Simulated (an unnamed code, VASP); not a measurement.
# Co in VASP and in the unnamed code

```
Co
1.0
     2.43812    0.00000    0.00000
    -1.21906    2.11147    0.00000
     0.00000    0.00000    3.97269
Co
2
Direct
  0.33333 0.66667 0.25000
  0.66667 0.33333 0.75000
```

Alike in both runs: task single point; functional r2SCAN; k mesh 24 × 24 × 13; occupations fermi-dirac, width 0.05 eV; collinear spin.

|  | VASP | unnamed code |
| --- | --- | --- |
| version | VASP 6.6.1 | unnamed code |
| potentials or method | VASP PAW PBE potentials, release 64 (Co) | plane waves (500 eV) with PAW, scalar-relativistic |
| plane-wave cutoff (eV) | 520 | 500 |
| valence electrons in the cell | 18 | 34 |

VASP gave:

| Property | Result |
| --- | --- |
| pressure (GPa) | 9.2 |
| traceless stress, the component that is largest in VASP (GPa) | -0.80 |
| net moment per atom (μB) | 1.70 |
| size of the moment on the site where the two differ most (μB) | 1.75 |

Question: Estimate the unnamed code's values.

Answer: Pressure (GPa): 9.3; traceless stress, the component that is largest in VASP (GPa): -0.78; net moment per atom (μB): 1.71; size of the moment on the site where the two differ most (μB): 1.84.

VASP's potentials were made for PBE, not for r2SCAN. Site moments also hang on the region over which each program counts them. The functional is the same, so the differences come from potentials, cutoffs and numerics. VASP's potentials hold 18 valence electrons a cell and the unnamed code's 34, so a difference there can come from the potentials and not from the codes. The unnamed code's warnings: stability check not made.
